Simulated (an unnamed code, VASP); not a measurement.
## One calculation of Ge, two programs

```
CELL_PARAMETERS angstrom
5.99859 0.00000 0.00000
-2.99929 5.19493 0.00000
0.00000 0.00000 5.94035
ATOMIC_POSITIONS crystal
Ge 0.53168 0.14424 0.43098
Ge 0.85576 0.38744 0.09765
Ge 0.61256 0.46832 0.76431
Ge 0.14424 0.53168 0.56902
Ge 0.38744 0.85576 0.90235
Ge 0.46832 0.61256 0.23569
Ge 0.83396 0.00000 0.66667
Ge 0.00000 0.83396 0.33333
Ge 0.16604 0.16604 0.00000
```

Alike in both runs: functional PBE; k mesh 3 × 3 × 4; occupations gaussian, width 0.1 eV; no spin polarisation.

The unnamed code relaxed the structure, and its values are those at the end. VASP's run is a single point on that final structure, the one shown.

```csv
,VASP,unnamed code
version,VASP 6.6.1,unnamed code
potentials or method,"VASP PAW PBE potentials, release 64 (Ge_d)","scalar-relativistic, plane waves, PAW"
plane-wave cutoff (eV),520,420
valence electrons in the cell,126,126
```

|  | VASP | unnamed code | unnamed code less VASP |
| --- | --- | --- | --- |
| gap on the k mesh at the Fermi level (eV) | none | none | - |
| pressure (GPa) | -0.1 | -0.1 | -0.06 |
| rms of the force components (eV/Å) | 0.014 | 0.014 | 0.0000 |

A gap of «none» marks a metal or a gap that the smearing closes.

The k mesh is coarse, so the values compare programs but aren't converged.

How long it took:

- unnamed code: 8.4 min of wall time on 1 thread of an Arm Neoverse V1, started by `dft run input.yaml --threads 1 --pin off --max-ram 2560MiB --backend cpu --events-out ev --progress --plain --runs-dir out`.

Each run was timed once on a shared host, so it is rough. The unnamed code's time covers its whole relaxation, of 28 steps. The unnamed code was a development build.
